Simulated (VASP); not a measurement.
B2P: relaxation of cell and atoms with PBE

B2P:

```
CELL_PARAMETERS angstrom
-1.50243 -2.66617 0.06125
0.05822 1.83544 -3.87871
4.56529 -2.69965 -0.04357
ATOMIC_POSITIONS crystal
B 0.32211 0.70395 0.79068
B 0.88596 0.70157 0.29195
B 0.14635 0.30678 0.71544
B 0.62395 0.27425 0.20263
P 0.01515 0.99533 0.99647
P 0.50648 0.01813 0.50283
```

* Program: VASP 6.6.1
* Task: relaxation of cell and atoms
* Functional: PBE
* Potentials or basis: VASP PAW PBE potentials, release 64 (B, P)
* Cutoff: 600 eV
* k mesh: 8 × 8 × 4
* Occupations: gaussian, width 0.2 eV
* Spin: no spin polarisation
* Dipole correction: no
* Further INCAR settings: ALGO = Normal; EDIFF = 1e-06; IBRION = 2; EDIFFG = -0.025; NSW = 80; ISIF = 3

| Item | Value |
| --- | --- |
| Relaxed volume | 10.36 Å³/atom |
| Relaxed cell | a = 3.013 Å, b = 4.301 Å, c = 5.238 Å, α = 101.42°, β = 90.01°, γ = 110.46° |
| Space group after relaxing (to 0.1 Å) | R-3m (No. 166) |
| Energy gained by relaxing | 47.8 meV/atom |
| Ionic steps | 19 |
| Pressure after relaxing | 0.0 GPa |
| Largest force after relaxing | 0.020 eV/Å |
| Band gap on the k mesh | zero (bands 11 and 12 overlap by 2.15 eV) |

Forces on the atoms (eV/Å):
```
B    0.004  0.011  0.016
B    0.008 -0.008  0.006
B    0.001 -0.010 -0.013
B   -0.016  0.004  0.008
P    0.001 -0.005 -0.008
P    0.002  0.008 -0.010
```

Stress tensor (GPa, compression positive):
```
 0.02  0.00 -0.09
 0.00  0.02  0.03
-0.09  0.03  0.06
```

The path:
```csv
step,energy change (eV),largest force (eV/Å),pressure (GPa),volume (Å³)
1,0.0000,3.0990,2.43,62.53
2,0.0845,2.6182,-2.39,63.94
3,-0.1800,0.6838,-0.77,63.11
4,-0.1802,0.6542,-0.70,63.09
5,-0.2277,0.3962,-0.41,62.83
6,-0.2456,0.6272,0.13,62.52
7,-0.2632,0.3739,-0.14,62.39
8,-0.2648,0.2287,-0.11,62.42
9,-0.2724,0.1884,-0.05,62.34
10,-0.2754,0.2859,0.07,62.23
11,-0.2801,0.1383,-0.08,62.19
12,-0.2804,0.1373,-0.12,62.18
13,-0.2835,0.1294,0.06,62.11
14,-0.2847,0.1400,0.28,62.04
15,-0.2859,0.0853,-0.04,62.16
16,-0.2861,0.0849,-0.21,62.23
17,-0.2864,0.0507,0.02,62.17
18,-0.2865,0.0307,-0.03,62.18
19,-0.2866,0.0202,0.04,62.15
```

Final structure:
```cif
data_structure
_symmetry_space_group_name_H-M 'P 1'
_symmetry_Int_Tables_number 1
_cell_length_a 3.0131
_cell_length_b 4.3007
_cell_length_c 5.2377
_cell_angle_alpha 101.418
_cell_angle_beta 90.009
_cell_angle_gamma 110.463
_cell_volume 62.15
loop_
_atom_site_label
_atom_site_type_symbol
_atom_site_fract_x
_atom_site_fract_y
_atom_site_fract_z
_atom_site_occupancy
B1 B 0.35667 0.71158 0.78569 1
B2 B 0.85546 0.71150 0.28467 1
B3 B 0.14364 0.28867 0.71427 1
B4 B 0.64436 0.28906 0.21552 1
P1 P 0.99948 0.99943 0.99990 1
P2 P 0.50039 0.99976 0.49994 1
```

Levels at points of the mesh, in eV from the Fermi level:
```
           k point  band 8  band 9  band 10  band 11  band 12  band 13  band 14  band 15
(0.00, 0.00, 0.00)   -2.35   -2.11     0.12     0.24     0.77     1.74     3.19     3.22
(0.50, 0.00, 0.00)   -5.69   -3.71    -3.70    -0.06    -0.05     0.75     0.76     5.03
(0.00, 0.50, 0.00)   -0.80    0.16     0.93     1.03     1.10     1.13     3.62     4.11
(0.50, 0.50, 0.00)   -5.70   -3.71    -3.70    -0.06    -0.04     0.76     0.76     5.03
(0.00, 0.00, 0.50)   -4.64   -1.23    -1.22     0.33     0.35     1.81     1.82     3.40
(0.50, 0.00, 0.50)   -3.17   -2.88    -2.28    -2.19     0.10     0.71     1.69     3.53
(0.00, 0.50, 0.50)   -1.96   -1.93    -1.92     0.38     0.40     3.76     3.79     5.31
(0.50, 0.50, 0.50)   -3.17   -2.89    -2.27    -2.19     0.11     0.71     1.69     3.54
```

Run time: 16 min on 1 thread of Intel(R) Xeon(R) Platinum 8259CL CPU @ 2.50GHz (Skylake/Cascade Lake), with other jobs on the host, peak memory 0.27 GiB.
